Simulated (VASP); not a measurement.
A run of VASP 6.6.1 is set up as follows.

File INCAR:

```
ALGO = Fast ; EDIFF = 1E-7
ENCUT = 520 ; GGA = PE
ISIF = 2 ; ISMEAR = 0
LASPH = T ; LCHARG = T
LELF = T ; LREAL = F
LVHAR = T ; LWAVE = F
NBANDS = 64 ; NELM = 60
PREC = Accurate ; SIGMA = 0.1
```

The input KPOINTS:

```
k-points
0
Gamma
  3 3 3
```

The input POSCAR:

```
In3F2
1.0
    3.0072058841      1.7362111267      7.1886564323
   -3.0072058841      1.7362111267      7.1886564323
    0.0000000000     -3.4724222534      7.1886564322
In F
6 4
Direct
    0.0977472043      0.4022527957      0.7500000000
    0.7500000000      0.0977472043      0.4022527957
    0.4022527957      0.7500000000      0.0977472043
    0.9022527957      0.5977472043      0.2500000000
    0.2500000000      0.9022527957      0.5977472043
    0.5977472043      0.2500000000      0.9022527957
    0.8163726512      0.8163726512      0.8163726512
    0.6836273488      0.6836273488      0.6836273488
    0.1836273488      0.1836273488      0.1836273488
    0.3163726512      0.3163726512      0.3163726512
```

Potentials or basis: VASP PAW PBE potentials, release 64 (In_d, F).

The run is started by

```sh
$ cat potpaw_PBE.64/In_d/POTCAR potpaw_PBE.64/F/POTCAR > POTCAR
$ mpirun -np 1 vasp_std > vasp.out
```

Predict the band gap on the k mesh.

zero (bands 53 and 54 overlap by 1.04 eV).

What does it give for the pressure?

0.1 GPa.

What does it give for the largest force?

0.039 eV/Å.

Stress tensor (GPa, compression positive):
```
0.09 0.00 0.00
0.00 0.09 0.00
0.00 0.00 0.23
```

Caveat: the k points lie up to 0.41 Å⁻¹ apart, too coarse for converged energies and pressures of a metal; spin-orbit coupling is left out, which moves the levels of the heavy elements.

Run time: the PBE single point behind this (10 atoms in its input) took 13 min of wall time on one MPI rank of virtual AMD Turin. The host was shared with other jobs.
